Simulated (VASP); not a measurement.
# TiSi16 (a cell with a defect) in VASP: a series of runs, part 3 of 3

VASP 6.6.1. Earlier steps stand in the parts before.

## (4) Single point, PBE+D3(BJ)

Input file INCAR:

```
SYSTEM = TiSi16
PREC = Accurate ; ENCUT = 520
EDIFF = 1E-7 ; ISMEAR = -1
SIGMA = 0.05 ; LREAL = Auto
LASPH = .True. ; NELM = 100
ALGO = Normal ; ISIF = 2
LWAVE = .False. ; LCHARG = .False.
GGA = PE ; IVDW = 12
NBANDS = 52
```

Input file KPOINTS:

```
regular mesh
0
Gamma
  2 2 2
  0 0 0
```

Input file POSCAR:

```
TiSi16
1.0
    0.0000000000      5.4300000000      5.4300000000
    5.4300000000      0.0000000000      5.4300000000
    5.4300000000      5.4300000000      0.0000000000
Si Ti
16 1
Direct
    0.0392633517     -0.0200000000     -0.0263535912
    0.1280570902      0.1176703499      0.1056261510
   -0.0327716390      0.0148710866      0.4914456722
    0.1230570902      0.1311233886      0.5861325967
   -0.0175598527      0.5031399632      0.0273020258
    0.1363904236      0.5913627993      0.1589686924
    0.0244935543      0.4833517495      0.5028913444
    0.1275138122      0.6114917127      0.6479189687
    0.4814272560      0.0149263352      0.0421270718
    0.6605524862      0.0937384899      0.1458195212
    0.4992449355      0.0142909761      0.5362615101
    0.5378821363      0.1888950276      0.6776243094
    0.5189686924      0.4533149171     -0.0181952118
    0.6387753223      0.6098618785      0.0932136280
    0.4931491713      0.5498526703      0.4502946593
    0.6509944751      0.6301841621      0.6084346225
    0.8687753223      0.8795488029      0.8584254144
```

Potentials or basis: VASP PAW PBE potentials, release 64 (Si, Ti_sv).

Launch:

```
$ cat potpaw_PBE.64/Si/POTCAR potpaw_PBE.64/Ti_sv/POTCAR > POTCAR
$ mpirun -np 1 vasp_std > vasp.out
```

OUTCAR:

```text
SYSTEM = TiSi16
   PREC = Accurate
   ENCUT = 520
   EDIFF = 1E-7
   ISMEAR = -1
   LREAL = Auto
   LASPH = .True.
   NELM = 100
   ISIF = 2
   GGA = PE
   IVDW = 12
 IVDW          = 12

 ion  position               nearest neighbor table
   1  0.039  0.980  0.974-   2 2.26  10 2.40  17 2.44   4 2.45   6 2.47
   2  0.128  0.118  0.106-   1 2.26   9 2.27   3 2.43   5 2.44
   3  0.967  0.015  0.491-  17 2.31   4 2.31   2 2.43   8 2.55  12 2.74
   4  0.123  0.131  0.586-   7 2.24   3 2.31  11 2.44   1 2.45  17 2.75
   5  0.982  0.503  0.027-  14 2.19   6 2.36  17 2.38   8 2.38   2 2.44
   6  0.136  0.591  0.159-   7 2.16   5 2.36  13 2.44   1 2.47
   7  0.024  0.483  0.503-   6 2.16   4 2.24  16 2.35   8 2.36
   8  0.128  0.611  0.648-  15 2.35   7 2.36   5 2.38   3 2.55  17 2.61
   9  0.481  0.015  0.042-   2 2.27  10 2.30  12 2.33  17 2.47  14 2.60
  10  0.661  0.094  0.146-  13 2.30   9 2.30   1 2.40  11 2.47  17 2.76
  11  0.499  0.014  0.536-  12 2.29  16 2.44   4 2.44  10 2.47
  12  0.538  0.189  0.678-  11 2.29   9 2.33  15 2.38   3 2.74  17 2.87
  13  0.519  0.453  0.982-  10 2.30  16 2.38   6 2.44  14 2.44
  14  0.639  0.610  0.093-   5 2.19  15 2.27  13 2.44   9 2.60  17 2.72
  15  0.493  0.550  0.450-  14 2.27   8 2.35  12 2.38  16 2.51
  16  0.651  0.630  0.608-   7 2.35  13 2.38  11 2.44  15 2.51
  17  0.869  0.880  0.858-   3 2.31   5 2.38   1 2.44   9 2.47   8 2.61  14 2.72   4 2.75  10 2.76
                            12 2.87

  LATTYP: Found a face centered cubic cell.
 ALAT       =    10.8600000000

  Lattice vectors:

 A1 = (   0.0000000000,   5.4300000000,   5.4300000000)
 A2 = (   5.4300000000,   0.0000000000,   5.4300000000)
 A3 = (   5.4300000000,   5.4300000000,   0.0000000000)

Analysis of symmetry for initial positions (statically):
=====================================================================
 Subroutine PRICEL returns:
 Original cell was already a primitive cell.

 Routine SETGRP: Setting up the symmetry group for a
 face centered cubic supercell.

 Subroutine GETGRP returns: Found  1 space group operations
 (whereof  1 operations were pure point group operations)
 out of a pool of 48 trial point group operations.

The static configuration has the point symmetry C_1 .

Analysis of symmetry for dynamics (positions and initial velocities):
=====================================================================
 Subroutine PRICEL returns:
 Original cell was already a primitive cell.

 Routine SETGRP: Setting up the symmetry group for a
 face centered cubic supercell.

 Subroutine GETGRP returns: Found  1 space group operations
 (whereof  1 operations were pure point group operations)
 out of a pool of 48 trial point group operations.

The dynamic configuration has the point symmetry C_1 .

 Subroutine INISYM returns: Found  1 space group operations
 (whereof  1 operations are pure point group operations),
 and found     1 'primitive' translations

----------------------------------------------------------------------------------------

                                     Primitive cell

  volume of cell :     320.2060

  direct lattice vectors                    reciprocal lattice vectors
     0.000000000  5.430000000  5.430000000    -0.092081031  0.092081031  0.092081031
[... 78 lines left out ...]
  0.500000  0.500000  0.000000      1.000000
  0.000000  0.500000  0.500000      1.000000
  0.500000  0.000000  0.500000      1.000000
   k-points           NKPTS =      8   k-points in BZ     NKDIM =      8   number of bands    NBANDS=     52
   number of dos      NEDOS =    301   number of ions     NIONS =     17
   total plane-waves  NPLWV = 216000
   dimension x,y,z NGX =    60 NGY =   60 NGZ =   60
   dimension x,y,z NGXF=   120 NGYF=  120 NGZF=  120
   ions per type =              16   1
   NGX,Y,Z   is equivalent  to a cutoff of  12.99, 12.99, 12.99 a.u.
   NGXF,Y,Z  is equivalent  to a cutoff of  25.98, 25.98, 25.98 a.u.
 SYSTEM =  TiSi16
   PREC   = accura    normal or accurate (medium, high low for compatibility)
   ISTART =      0    job   : 0-new  1-cont  2-samecut
   ICHARG =      2    charge: 1-file 2-atom 10-const
   ISPIN  =      1    spin polarized calculation?
   LNONCOLLINEAR =      F non collinear calculations
   LSORBIT =      F    spin-orbit coupling
   LASPH  =      T    aspherical Exc in radial PAW
   ENCUT  =  520.0 eV  38.22 Ry    6.18 a.u.  14.28 14.28 14.28*2*pi/ulx,y,z
   NELM   =    100;   NELMIN=  2; NELMDL= -5     # of ELM steps
   EDIFF  = 0.1E-06   stopping-criterion for ELM
   LREAL  =      T    real-space projection
   EDIFFG = 0.1E-05   stopping-criterion for IOM
   NSW    =      0    number of steps for IOM
   IBRION =     -1    ionic relax: 0-MD 1-quasi-New 2-CG
   NFREE  =      0    steps in history (QN), initial steepest desc. (CG)
   ISIF   =      2    stress and relaxation
   ISYM   =      2    0-nonsym 1-usesym 2-fastsym
   POTIM  = 0.5000    time-step for ionic-motion
   TEBEG  =    0.0;   TEEND  =   0.0 temperature during run
   PSTRESS=    0.0 pullay stress
   NELECT =      76.0000    total number of electrons
   NUPDOWN=      -1.0000    fix difference up-down
   EMIN   =  10.00;   EMAX   =-10.00  energy-range for DOS
   EFERMI =   0.00;   METHOD = LEGACY
   ISMEAR =    -1;   SIGMA  =   0.05  broadening in eV -4-tet -1-fermi 0-gaus
   EFERMI_NEDOS =   21; number of points for ismear=-14 and -15
   IALGO  =     38    algorithm
   IMIX   =      4    mixing-type and parameters
     AMIX     =   0.40;   BMIX     =  1.00
     AMIX_MAG =   1.60;   BMIX_MAG =  1.00
  volume/ion in A,a.u.               =      18.84       127.11
  Fermi-wavevector in a.u.,A,eV,Ry     =   1.013607  1.915439 13.978610  1.027399
  Thomas-Fermi vector in A             =   2.146786
   LORBIT       =      0    0 simple, 1 ext, 2 COOP (PROOUT), +10 PAW based schemes
   GGA     = PE    functional components
   LHFCALC =     F    Hartree Fock is set to
   AEXX    =    0.0000 exact exchange contribution
   IVDW    =    12    specifies the selected vdW correction
   LEPSILON=     F    determine dielectric tensor
   LRPA    =     F    only Hartree local field effects (RPA)
 non-spin polarized calculation
  energy-cutoff  :      520.00
  volume of cell :      320.21
 maximum number of plane-waves:      8646
 NGX is ok and might be reduce to    60

 number of electron      76.0000000 magnetization

 Free energy of the ion-electron system (eV)
  ---------------------------------------------------
  ext. energy  EPLUGINS =         0.00000000
  ---------------------------------------------------
  free energy    TOTEN  =       -90.05415736 eV

  energy without entropy =      -89.98462829  energy(sigma->0) =      -90.01939283

 E-fermi :   6.8519     XC(G=0):  -9.7893

 val. band max:        6.8392394445   @ k =   0.0000   0.0000   0.0000
 cond. band min:       6.8540667444   @ k =   0.0000   0.0000   0.5000
 fundamental gap:      0.0148272999
 Fermi energy:         6.8519178602

 k-point     1 :       0.0000    0.0000    0.0000
  band No.  band energies     occupation
      1     -49.8170      2.00000
      2     -26.2262      2.00000
      3     -26.1955      2.00000
      4     -26.1628      2.00000
      5      -5.7207      2.00000
      6      -3.5785      2.00000
[... 413 lines left out ...]
     49       9.6245      0.00000
     50      10.3138      0.00000
 [bands above 50 left out]

------------------------ aborting loop because EDIFF is reached ----------------------------------------

 Edisp (eV)   -5.83792

 E8    (eV) :    -2.4398

  FORCE on cell =-STRESS in cart. coord.  units (eV):
  Direction    XX          YY          ZZ          XY          YZ          ZX
  --------------------------------------------------------------------------------------
  -------------------------------------------------------------------------------------
  Total       0.00172     1.58480     3.15064     2.52750    -0.81126    -1.70022
  in kB       0.00863     7.92968    15.76448    12.64658    -4.05920    -8.50719
  external pressure =        7.90 kB  Pullay stress =        0.00 kB

 VOLUME and BASIS-vectors are now :
 -----------------------------------------------------------------------------
  energy-cutoff  :      520.00
  volume of cell :      320.21
      direct lattice vectors                 reciprocal lattice vectors
     0.000000000  5.430000000  5.430000000    -0.092081031  0.092081031  0.092081031
     5.430000000  0.000000000  5.430000000     0.092081031 -0.092081031  0.092081031
     5.430000000  5.430000000  0.000000000     0.092081031  0.092081031 -0.092081031

 POSITION                                       TOTAL-FORCE (eV/Angst)
 -----------------------------------------------------------------------------------
     10.60830      5.50010      5.53460        -0.239426      0.087581     -0.023105
      1.21250      1.26890      1.33430         1.634939      0.059759     -0.146023
      2.74930      7.92060      5.33280        -1.052398     -1.329504      0.375335
      3.89470      3.85090      1.38020        -0.625490      1.457136      0.056924
      2.88030      5.48290      8.06670        -2.020832      2.324824     -0.549560
      4.07430      1.60380      3.95170        -1.831629     -1.490851      2.012149
[... 9 lines left out ...]
      6.72570      6.83870      6.95680         0.209410     -0.821116     -0.577950
      9.43720      9.37870      9.49340         1.124414      0.299185     -0.264744
 -----------------------------------------------------------------------------------
    total drift:                               -0.002338      0.002224      0.004543

  FREE ENERGIE OF THE ION-ELECTRON SYSTEM (eV)
  ---------------------------------------------------
  free  energy   TOTEN  =       -95.8920724443 eV

  energy  without entropy=      -95.8225433734  energy(sigma->0) =      -95.85730791
```

Run time: 3.7 min. Hardware: 1 thread of AMD EPYC 9R45 (Zen 5), shared host; peak memory 0.45 GiB.

Results:

| Item | Value |
| --- | --- |
| Free energy | -95.8921 eV |
| Pressure | 0.8 GPa |
| Largest force | 3.129 eV/Å |
| Band gap on the k mesh | zero (bands 38 and 39 overlap by 0.26 eV) |
| Dispersion energy per atom | -0.343 eV |

Forces in eV/Å, atoms in the order of the input:
```
Si  -0.239  0.088 -0.023
Si   1.635  0.060 -0.146
Si  -1.052 -1.330  0.375
Si  -0.625  1.457  0.057
Si  -2.021  2.325 -0.550
Si  -1.832 -1.491  2.012
Si   2.324  0.471 -0.866
Si  -0.369 -0.540  0.580
Si  -0.758  0.304 -0.711
Si   0.983  0.457 -0.187
Si  -1.383 -0.708 -0.786
Si  -0.753  0.117  1.152
Si   0.991 -0.305  0.647
Si   0.676 -1.937 -0.733
Si   1.089  1.553  0.020
Si   0.209 -0.821 -0.578
Ti   1.124  0.299 -0.265
```

Caveat: the k points lie up to 0.50 Å⁻¹ apart; the atoms stand as in a frame of molecular dynamics.

## (5) Single point, PBE+D3(BJ)

Input file INCAR:

```
  PREC = Accurate
  ENCUT = 520
  EDIFF = 1E-6
  ISMEAR = -1
  SIGMA = 0.05
  LREAL = Auto
  LASPH = True
  NELM = 80
  ALGO = Normal
  ISIF = 2
  LWAVE = False
  LCHARG = True
  GGA = PE
  IVDW = 12
  LELF = True
  LVHAR = True
  NBANDS = 52
```

Input file KPOINTS:

```
Automatic mesh
0
Gamma
  2 2 2
```

Input file POSCAR:

```
TiSi16
1.0
    0.0000000000      5.4300000000      5.4300000000
    5.4300000000      0.0000000000      5.4300000000
    5.4300000000      5.4300000000      0.0000000000
Si Ti
16 1
Direct
    0.0321178637     -0.0244751381      0.0088397790
    0.1255156538      0.1144106814      0.1262891344
    0.0177532228     -0.0076611418      0.4908839779
    0.1538029466      0.1147421731      0.6317955801
   -0.0574585635      0.4930570902     -0.0219889503
    0.1347145488      0.5907182320      0.0861141805
   -0.0106998158      0.4890239411      0.4858747698
    0.1572744015      0.5977716390      0.6201473297
    0.4788121547      0.0466758748     -0.0239318600
    0.6288121547      0.1519244936      0.1131399632
    0.5127900552     -0.0127348066      0.4806169429
    0.6444014733      0.1107734807      0.5898895028
    0.4877532228      0.5494659300      0.0160957643
    0.6004696133      0.6374125230      0.1953499079
    0.4966758748      0.4923112339      0.5505801105
    0.6200276243      0.6445580110      0.6649263352
    0.8609668508      0.8796040516      0.8671362799
```

Potentials or basis: VASP PAW PBE potentials, release 64 (Si, Ti_sv).

Launch:

```
$ cat potpaw_PBE.64/Si/POTCAR potpaw_PBE.64/Ti_sv/POTCAR > POTCAR
$ mpirun -np 1 vasp_std > vasp.out
```

OUTCAR:

```text
PREC = Accurate
   ENCUT = 520
   EDIFF = 1E-6
   ISMEAR = -1
   LREAL = Auto
   LASPH = True
   NELM = 80
   ISIF = 2
   GGA = PE
   IVDW = 12
 IVDW          = 12

 ion  position               nearest neighbor table
   1  0.032  0.976  0.009-   2 2.20   4 2.37   6 2.47  10 2.55  17 2.58
   2  0.126  0.114  0.126-   1 2.20   9 2.24   3 2.29   5 2.43
[... 654 lines left out ...]
  -------------------------------------------------------------------------------------
  Total      -2.30969     0.52949     1.96019    -0.38849     0.12974    -7.93488
  in kB     -11.55675     2.64934     9.80797    -1.94386     0.64918   -39.70285
  external pressure =        0.30 kB  Pullay stress =        0.00 kB

 VOLUME and BASIS-vectors are now :
 -----------------------------------------------------------------------------
  energy-cutoff  :      520.00
  volume of cell :      320.21
      direct lattice vectors                 reciprocal lattice vectors
     0.000000000  5.430000000  5.430000000    -0.092081031  0.092081031  0.092081031
     5.430000000  0.000000000  5.430000000     0.092081031 -0.092081031  0.092081031
     5.430000000  5.430000000  0.000000000     0.092081031  0.092081031 -0.092081031

 POSITION                                       TOTAL-FORCE (eV/Angst)
 -----------------------------------------------------------------------------------
      5.34510      0.22240      5.47150        -0.878984     -1.399820     -1.530342
      1.30700      1.36730      1.30280         1.453229     -0.216746      0.617177
      8.05390      2.76190      5.48480        -0.538972      0.154046      0.437886
      4.05370      4.26580      1.45820         0.525439     -1.148207     -0.787854
      7.98790     10.42860      7.79530        -0.454243      1.298326     -0.242050
      3.67520      1.19910      3.93910         1.087619      0.444424     -0.300383
[... 9 lines left out ...]
      7.11050      6.97730      6.86670        -2.516184      0.100089     -0.119506
      9.48480      9.38360      9.45130         0.255432      1.601690      0.038128
 -----------------------------------------------------------------------------------
    total drift:                                0.006221      0.002076      0.005783

  FREE ENERGIE OF THE ION-ELECTRON SYSTEM (eV)
  ---------------------------------------------------
  free  energy   TOTEN  =       -95.8520003117 eV

  energy  without entropy=      -95.7814335612  energy(sigma->0) =      -95.81671694
```

OSZICAR:

```text
N       E                     dE             d eps       ncg     rms          rms(c)
DAV:   1     0.338433869783E+03    0.33843E+03   -0.30797E+04   856   0.127E+03
DAV:   2    -0.551582480535E+02   -0.39359E+03   -0.37428E+03   956   0.245E+02
DAV:   3    -0.906202811066E+02   -0.35462E+02   -0.34363E+02  1228   0.664E+01
DAV:   4    -0.930372873635E+02   -0.24170E+01   -0.23943E+01  1296   0.149E+01
DAV:   5    -0.931080082131E+02   -0.70721E-01   -0.70646E-01  1104   0.232E+00    0.181E+01
DAV:   6    -0.926520378131E+02    0.45597E+00   -0.20204E+01  1188   0.220E+01    0.167E+01
DAV:   7    -0.907455147138E+02    0.19065E+01   -0.28556E+01  1132   0.276E+01    0.933E+00
DAV:   8    -0.900978193440E+02    0.64770E+00   -0.17561E+00  1024   0.582E+00    0.293E+00
DAV:   9    -0.900030242222E+02    0.94795E-01   -0.47249E-01  1248   0.294E+00    0.667E-01
DAV:  10    -0.900034650149E+02   -0.44079E-03   -0.28316E-02  1064   0.624E-01    0.453E-01
DAV:  11    -0.900046330901E+02   -0.11681E-02   -0.49344E-03   984   0.289E-01    0.237E-01
DAV:  12    -0.900045235313E+02    0.10956E-03   -0.16495E-03  1064   0.210E-01    0.634E-02
DAV:  13    -0.900045807668E+02   -0.57235E-04   -0.14405E-04   984   0.590E-02    0.232E-02
DAV:  14    -0.900045794751E+02    0.12917E-05   -0.13325E-05  1064   0.146E-02    0.929E-03
DAV:  15    -0.900045804909E+02   -0.10158E-05   -0.42218E-06  1000   0.858E-03    0.243E-03
DAV:  16    -0.900045804848E+02    0.60954E-08   -0.32457E-07   544   0.281E-03
   1 F= -.95852000E+02 E0= -.95816717E+02  d E =-.705668E-01
```

It took 3.4 min on 1 thread of AMD EPYC 9R45 (Zen 5), shared host; peak memory 0.46 GiB.

Results:

| Item | Value |
| --- | --- |
| Free energy | -95.8520 eV |
| Pressure | 0.0 GPa |
| Largest force | 3.117 eV/Å |
| Band gap on the k mesh | zero (bands 38 and 39 overlap by 0.41 eV) |
| Dispersion energy per atom | -0.344 eV |

Forces on the atoms (eV/Å):
```
Si  -0.879 -1.400 -1.530
Si   1.453 -0.217  0.617
Si  -0.539  0.154  0.438
Si   0.525 -1.148 -0.788
Si  -0.454  1.298 -0.242
Si   1.088  0.444 -0.300
Si   0.044  0.615  1.028
Si   0.702 -2.727 -1.336
Si  -0.340  0.688  0.365
Si  -0.319 -0.333  0.529
Si   0.193 -0.826  0.815
Si   1.572  0.026  0.517
Si   0.396  1.305 -1.464
Si  -0.543 -1.983  1.046
Si  -0.638  2.402  0.386
Si  -2.516  0.100 -0.120
Ti   0.255  1.602  0.038
```

Stress tensor (GPa, compression positive):
```
-1.16 -0.19 -3.97
-0.19  0.26  0.06
-3.97  0.06  0.98
```

Caveat: the k points lie up to 0.50 Å⁻¹ apart; the atoms stand as in a frame of molecular dynamics.

## (6) Summary

| cell | gap on the mesh (eV) | pressure (GPa) | largest force (eV/Å) |
| --- | --- | --- | --- |
| as given, atomic positions A | none | 1.0 | 2.08 |
| as given, atomic positions B | none | 0.1 | 1.93 |
| as given, atomic positions C | none | 0.8 | 3.13 |
| as given, atomic positions D | none | 0.0 | 3.12 |

Alike in all rows: task single point; level PBE+D3(BJ); potentials or basis VASP PAW PBE potentials, release 64 (Si, Ti_sv); no spin polarisation; k mesh 2 × 2 × 2; cutoff (eV) 520; smearing fermi-dirac 0.05 eV.

Caveats: all runs use coarse meshes; the atoms stand as in a frame of molecular dynamics (at least some runs).

Absolute energies hang on the potentials; compare differences alone.

The gap in the log of VASP goes by the Fermi energy; the results here count the filled bands.